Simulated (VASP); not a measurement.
## Cr: relaxation of cell and atoms with BLYP

The system is Cr.

```
Cr
1.0
     0.00000    2.52977    2.52977
     2.52977    0.00000    2.52977
     2.52977    2.52977    0.00000
Cr
2
Direct
  0.12500 0.12500 0.12500
  0.87500 0.87500 0.87500
```

This isn't the form of Cr at room conditions, which is bcc.

```json
{
  "Program": "VASP 6.6.1",
  "Task": "relaxation of cell and atoms",
  "Functional": "BLYP",
  "Potentials or basis": "VASP PAW PBE potentials, release 64 (Cr_pv)",
  "Cutoff": "500 eV",
  "k mesh": "11 × 11 × 11",
  "Occupations": "fermi-dirac, width 0.05 eV",
  "Spin": "collinear spin, antiferromagnetic start",
  "Starting moments": "[1.5, -1.5] μB",
  "Dipole correction": "no",
  "Further INCAR settings": "ALGO = Normal; EDIFF = 1e-07; IBRION = 2; EDIFFG = -0.01; NSW = 80; ISIF = 3"
}
```

```json
{
  "Relaxed volume": "20.45 Å³/atom",
  "Relaxed cell": "a = 3.867 Å, b = 3.867 Å, c = 3.867 Å, α = 60.00°, β = 60.00°, γ = 60.00°",
  "Space group after relaxing (to 0.1 Å)": "Fd-3m (No. 227)",
  "Energy gained by relaxing": "160.1 meV/atom",
  "Ionic steps": "4",
  "Pressure after relaxing": "0.0 GPa",
  "Band gap on the k mesh": "zero (filled and empty bands overlap)",
  "Net moment": "0.00 μB per cell",
  "Site moments": "Cr +2.83, -2.83 μB",
  "Valence electrons inside the program's atomic spheres": "Cr 10.86"
}
```

The path:
| step | energy change (eV) | largest force (eV/Å) | pressure (GPa) | volume (Å³) |
| --- | --- | --- | --- | --- |
| 1 | 0.0000 | 0.0000 | 15.08 | 32.38 |
| 2 | -0.3180 | 0.0000 | 0.80 | 40.06 |
| 3 | -0.3202 | 0.0000 | -0.13 | 41.09 |
| 4 | -0.3203 | 0.0000 | 0.03 | 40.90 |

Final structure:
```cif
data_structure
_symmetry_space_group_name_H-M 'P 1'
_symmetry_Int_Tables_number 1
_cell_length_a 3.8674
_cell_length_b 3.8674
_cell_length_c 3.8674
_cell_angle_alpha 60.000
_cell_angle_beta 60.000
_cell_angle_gamma 60.000
_cell_volume 40.90
loop_
_atom_site_label
_atom_site_type_symbol
_atom_site_fract_x
_atom_site_fract_y
_atom_site_fract_z
_atom_site_occupancy
Cr1 Cr 0.12500 0.12500 0.12500 1
Cr2 Cr 0.87500 0.87500 0.87500 1
```

Levels at points of the mesh, in eV from the Fermi level:
Spin up:
| k point | band 9 | band 10 | band 11 | band 12 | band 13 | band 14 | band 15 | band 16 |
| --- | --- | --- | --- | --- | --- | --- | --- | --- |
| (0.00, 0.00, 0.00) | -1.08 | -0.96 | -0.96 | -0.96 | 1.65 | 1.65 | 1.65 | 3.27 |
Spin down:
| k point | band 10 | band 11 | band 12 | band 13 | band 14 | band 15 |
| --- | --- | --- | --- | --- | --- | --- |
| (0.00, 0.00, 0.00) | -0.96 | -0.96 | -0.96 | 1.65 | 1.65 | 1.65 |

Wall time 9.4 min on 1 thread of Intel Xeon 8259CL (shared host), peak memory 0.17 GiB.

Caveat: the volume moved by over 15 % at a fixed basis, so the end points are rough; the antiferromagnetic order is the one typed at the start, and another may lie lower; the PAW data sets were made with another functional, which shifts forces and pressure a little.
